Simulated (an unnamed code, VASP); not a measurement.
# KTaO3 in VASP and in the unnamed code

The input INCAR:

```
PREC = Accurate ; ENCUT = 600
EDIFF = 1E-6 ; ISMEAR = 0
SIGMA = 0.01 ; LREAL = False
LASPH = True ; NELM = 120
ALGO = Normal ; ISIF = 2
LWAVE = False ; LCHARG = False
GGA = PS ; NBANDS = 27
GGA_COMPAT = False
```

KPOINTS

```
Automatic mesh
0
Gamma
  3 3 3
```

Contents of POSCAR:

```
KTaO3
1.0
    3.9901309586      0.0000000000      0.0000000000
    0.0000000000      3.9901309586      0.0000000000
    0.0000000000      0.0000000000      3.9901309586
K Ta O
1 1 3
Direct
    0.5000000000      0.5000000000      0.5000000000
    0.0000000000      0.0000000000      0.0000000000
    0.5000000000      0.0000000000      0.0000000000
    0.0000000000      0.5000000000      0.0000000000
    0.0000000000      0.0000000000      0.5000000000
```

Input for the unnamed code:

```yaml
crystal:
  lattice:
    - [3.9901309586, 0.0, 0.0]
    - [0.0, 3.9901309586, 0.0]
    - [0.0, 0.0, 3.9901309586]
  atoms:
    - { symbol: K, position: [0.5, 0.5, 0.5] }
    - { symbol: Ta, position: [0.0, 0.0, 0.0] }
    - { symbol: O, position: [0.5, 0.0, 0.0] }
    - { symbol: O, position: [0.0, 0.5, 0.0] }
    - { symbol: O, position: [0.0, 0.0, 0.5] }
kpoints:
  mp_grid: { grid: [3, 3, 3] }
hamiltonian:
  xc: pbesol
scf:
  occupations: { method: fixed }
  n_extra_bands: 5
output:
  forces: true
  stress: true
  eigenvalues: true
```

Alike in both runs: task single point; functional PBEsol; k mesh 3 × 3 × 3; no spin polarisation.

|  | VASP | unnamed code |
| --- | --- | --- |
| version | VASP 6.6.1 | unnamed code |
| potentials or method | VASP PAW PBE potentials, release 64 (K_sv, Ta_pv, O) | plane waves |
| plane-wave cutoff (eV) | 600 | 420 |
| occupations | gaussian, width 0.01 eV | fixed |
| valence electrons in the cell | 38 | 40 |

|  | VASP | unnamed code | unnamed code less VASP |
| --- | --- | --- | --- |
| gap on the k mesh at the Fermi level (eV) | 2.30 | 2.34 | +0.045 |
| pressure (GPa) | 0.1 | -0.5 | -0.59 |

VASP's potentials were made for PBE, not for PBEsol. VASP's potentials hold 38 valence electrons a cell and the unnamed code's 40, so a difference there can come from the potentials and not from the codes.

The k mesh is coarse, so the values compare programs but aren't converged. Spin-orbit coupling is off throughout.

How long it took:

- unnamed code: 0.53 s of wall time on 4 threads of an Arm Neoverse V1, started by `dft run input.yaml --threads 4 --pin off --max-ram 4608MiB --backend cpu --events-out ev --progress --plain --runs-dir out`.

Each time is that of a single run on a host shared with other jobs, which can slow it. A time includes anything else that the run computed. The unnamed code was a development build. These times show the scale of the cost.
